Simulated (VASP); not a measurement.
A run of VASP 6.6.1 is set up as follows.

Contents of POSCAR:

```
B
1.0
    2.4589500000      1.4196754444      4.1935000000
   -2.4589500000      1.4196754444      4.1935000000
    0.0000000000     -2.8393508888      4.1935000000
B
12
Direct
    0.0101900000      0.6536100000      0.0101900000
    0.0101900000      0.0101900000      0.6536100000
    0.6536100000      0.0101900000      0.0101900000
    0.9898100000      0.3463900000      0.9898100000
    0.3463900000      0.9898100000      0.9898100000
    0.9898100000      0.9898100000      0.3463900000
    0.2211800000      0.6306000000      0.2211800000
    0.2211800000      0.2211800000      0.6306000000
    0.6306000000      0.2211800000      0.2211800000
    0.7788200000      0.3694000000      0.7788200000
    0.3694000000      0.7788200000      0.7788200000
    0.7788200000      0.7788200000      0.3694000000
```

The input INCAR.step1:

```
SYSTEM = B
PREC     = Accurate       ! precision mode
ENCUT    = 600            ! plane-wave cutoff, eV
ISMEAR   = 0              ! smearing method
SIGMA    = 0.02           ! smearing width, eV
LREAL    = .False.        ! projectors in reciprocal space
LASPH    = .True.         ! aspherical terms in the spheres
NELM     = 60             ! most SCF steps
GGA      = PE             ! functional
ALGO     = Normal         ! electronic algorithm
EDIFF    = 1E-4           ! SCF threshold, eV
LWAVE    = .True.         ! write WAVECAR
LCHARG   = .False.        ! write CHGCAR
KPAR     = 4
```

INCAR.step2

```
SYSTEM = B
PREC     = Accurate       ! precision mode
ENCUT    = 600            ! plane-wave cutoff, eV
EDIFF    = 1E-6           ! SCF threshold, eV
ISMEAR   = 0              ! smearing method
SIGMA    = 0.02           ! smearing width, eV
LREAL    = .False.        ! projectors in reciprocal space
LASPH    = .True.         ! aspherical terms in the spheres
NELM     = 60             ! most SCF steps
ALGO     = Normal         ! electronic algorithm
ISIF     = 3              ! what is computed and relaxed
LWAVE    = .False.        ! write WAVECAR
LCHARG   = .False.        ! write CHGCAR
METAGGA  = R2SCAN         ! meta-GGA
LMIXTAU  = .True.       
IBRION   = 2              ! ionic algorithm
NSW      = 100            ! ionic steps
EDIFFG   = -0.005         ! ionic threshold
ISTART   = 1            
KPAR     = 4
```

File KPOINTS:

```
Automatic mesh
0
Gamma
  9 9 9
  0 0 0
```

Potentials or basis: VASP PAW PBE potentials, release 64 (B).

Launch:

```bash
$ cat potpaw_PBE.64/B/POTCAR > POTCAR
$ cp INCAR.step1 INCAR
$ mpirun -np 4 vasp_std > vasp.out
$ cp INCAR.step2 INCAR
$ mpirun -np 4 vasp_std > vasp.out
```

Question: What does it give for the band gap on the k mesh?

Answer: 1.62 eV (least direct gap 2.03 eV).

Question: Estimate the relaxed volume.

Answer: 7.23 Å³/atom.

Question: Estimate the relaxed cell.

Answer: a = 5.041 Å, b = 5.041 Å, c = 5.041 Å, α = 58.16°, β = 58.16°, γ = 58.16°.

Forces in eV/Å, atoms in the order of the input:
```
B    0.000  0.000  0.001
B    0.000  0.000  0.001
B    0.000  0.000  0.001
B    0.000  0.000 -0.001
B    0.000  0.000 -0.001
B    0.000  0.000 -0.001
B   -0.002  0.001  0.004
B    0.000 -0.002  0.004
B    0.002  0.001  0.004
B    0.002 -0.001 -0.004
B   -0.002 -0.001 -0.004
B    0.000  0.002 -0.004
```

Caveat: the PAW data sets were made with another functional, which shifts forces and pressure a little. r2SCAN opens gaps a little over a GGA but as a rule still falls short of measured ones.

The r2SCAN cell relaxation behind this (12 atoms in its input) needed 23 min of wall time on 4 MPI ranks of virtual AMD Turin. The host was shared with other jobs, which can slow a run.
